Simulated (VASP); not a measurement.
A run of VASP 6.6.1 is set up as follows.

INCAR

```
SYSTEM = FeO
PREC = Accurate
ENCUT = 600
EDIFF = 1E-6
ISMEAR = 0
SIGMA = 0.1
LREAL = .False.
LASPH = .True.
NELM = 200
ALGO = Normal
ISIF = 2
LWAVE = .False.
LCHARG = .False.
ISPIN = 2
MAGMOM = 4 0
LORBIT = 11
LMAXMIX = 4
GGA = PE
NBANDS = 18
GGA_COMPAT = .False.
```

KPOINTS

```
regular mesh
0
Gamma
  6 6 6
  0 0 0
```

The input POSCAR:

```
FeO
1.0
    1.5176810000      0.8762340000      2.5157930000
   -1.5176810000      0.8762340000      2.5157930000
    0.0000000000     -1.7524680000      2.5157930000
Fe O
1 1
Direct
    0.0000000000      0.0000000000      0.0000000000
    0.5000000000      0.5000000000      0.5000000000
```

Potentials or basis: VASP PAW PBE potentials, release 64 (Fe, O).

Launch:

```bash
$ cat potpaw_PBE.64/Fe/POTCAR potpaw_PBE.64/O/POTCAR > POTCAR
$ mpirun -np 1 vasp_std > vasp.out
```

(1) What does it give for the pressure?

(2) What does it give for the net moment?

Answers

(1) -0.6 GPa.

(2) 4.00 μB per cell.

Caveat: the k points lie up to 0.42 Å⁻¹ apart, too coarse for converged energies and pressures of a metal; a cell with one magnetic atom can't hold antiferromagnetic order, which such compounds often take.

Cost: the PBE single point behind this (2 atoms in its input) took 28 s of wall time on one MPI rank of Intel Xeon 8481C. The host was shared, so the time is rough.
